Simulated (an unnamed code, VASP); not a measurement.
## CoO in VASP and in the unnamed code

Contents of INCAR:

```
SYSTEM = CoO
PREC = Accurate
ENCUT = 520
EDIFF = 1E-6
ISMEAR = 0
SIGMA = 0.1
LREAL = .False.
LASPH = .True.
NELM = 150
ALGO = Normal
ISIF = 2
LWAVE = .False.
LCHARG = .False.
ISPIN = 2
MAGMOM = 2.57 0.38
LORBIT = 11
LMAXMIX = 4
GGA = PS
NBANDS = 18
```

File KPOINTS:

```
Automatic mesh
0
Gamma
  4 4 4
  0 0 0
```

The input POSCAR:

```
CoO
1.0
    1.5210358742      0.8906656969      2.4636617863
   -1.4957237136      0.8860187619      2.4496992169
    0.0086317166     -1.7406833793      2.4438557178
Co O
1 1
Direct
    0.0142096477      0.0226664402     -0.0784363012
    0.5362004835      0.4572190186      0.5337932506
```

Input for the unnamed code:

```yaml
crystal:
  lattice:
    - [1.5210358742, 0.8906656969, 2.4636617863]
    - [-1.4957237136, 0.8860187619, 2.4496992169]
    - [0.0086317166, -1.7406833793, 2.4438557178]
  atoms:
    - { symbol: Co, position: [0.0142096477, 0.0226664402, -0.0784363012], spin: 2.57 }
    - { symbol: O, position: [0.5362004835, 0.4572190186, 0.5337932506], spin: 0.38 }
basis:
  ecutwfc: 420
kpoints:
  mp_grid: { grid: [4, 4, 4] }
hamiltonian:
  xc: pbesol
scf:
  occupations: { method: gaussian, width: 0.1 }
output:
  forces: true
  stress: true
  eigenvalues: true
  populations: true
magnetization:
  spin_polarized: true
```

Change from the starting cell: kmesh displaced: [4, 4, 4] Gamma-centred.

Alike in both runs: task single point; functional PBEsol; k mesh 4 × 4 × 4; occupations gaussian, width 0.1 eV; collinear spin.

```csv
,VASP,unnamed code
version,VASP 6.6.1,unnamed code
potentials or method,"VASP PAW PBE potentials, release 64 (Co, O)","scalar-relativistic, plane waves, PAW"
plane-wave cutoff (eV),520,420
valence electrons in the cell,15,23
```

```tsv
	VASP	unnamed code	unnamed code less VASP
gap on the k mesh at the Fermi level (eV)	none	none	-
pressure (GPa)	-5.3	-4.7	+0.62
traceless stress, the component that is largest in VASP (GPa)	9.80	9.98	+0.185
rms of the force components (eV/Å)	0.679	0.672	-0.0075
net moment per atom (μB)	1.41	1.43	+0.017
size of the moment on the site where the two differ most (μB)	2.45	2.27	-0.173
```

VASP's potentials were made for PBE, not for PBEsol. Site moments also hang on the region over which each program counts them. Atom by atom the forces differ by 0.010 eV/Å (rms over components). A gap of «none» marks a metal or a gap that the smearing closes. VASP's potentials hold 15 valence electrons a cell and the unnamed code's 23, so a difference there can come from the potentials and not from the codes.

The k mesh is coarse, so the values compare programs but aren't converged.

Cost of the runs:

|  | VASP | unnamed code |
| --- | --- | --- |
| wall time | not given | 4.7 s |
| run on | 1 core | 1 thread |
| processor | Intel Xeon Platinum 8488C (Sapphire Rapids) | Intel Xeon 6975P-C (Granite Rapids) |
| launch command | `mpirun -np 1 vasp_std > vasp.out` | `dft run input.yaml --threads 1 --pin off --max-ram 2560MiB --backend cpu --events-out ev --progress --plain --runs-dir out` |

Each time is that of a single run on a shared host, so it is rough. A time includes anything else that the run computed. The unnamed code was a development build.
